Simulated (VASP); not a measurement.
A run of VASP 6.6.1:

File INCAR:

```
PREC = Accurate
ENCUT = 520
EDIFF = 1E-6
ISMEAR = -1
SIGMA = 0.1
LREAL = False
LASPH = True
NELM = 100
ALGO = Normal
ISIF = 2
LWAVE = False
LCHARG = False
GGA = PS
NBANDS = 13
```

The input KPOINTS:

```
regular mesh
0
Gamma
  8 8 8
```

The input POSCAR:

```
SrMg
1.0
    2.0752882453      1.1981686813      5.6129675688
   -2.0752882453      1.1981686813      5.6129675688
    0.0000000000     -2.3963373625      5.6129675688
Sr Mg
1 1
Direct
    0.5000000000      0.5000000000      0.5000000000
    0.0000000000      0.0000000000      0.0000000000
```

Potentials or basis: VASP PAW PBE potentials, release 64 (Sr_sv, Mg).

Launch:

```console
$ cat potpaw_PBE.64/Sr_sv/POTCAR potpaw_PBE.64/Mg/POTCAR > POTCAR
$ mpirun -np 1 vasp_std > vasp.out
```

Hardware: 1 thread of Intel(R) Xeon(R) Platinum 8259CL CPU @ 2.50GHz (Skylake/Cascade Lake), with other jobs on the host.

Problem. How long does it take, and how much memory?

Solution. Run time: 100 s on 1 thread of Intel(R) Xeon(R) Platinum 8259CL CPU @ 2.50GHz (Skylake/Cascade Lake), with other jobs on the host, peak memory 0.37 GiB. Counts: scf iterations 12, k points 65.
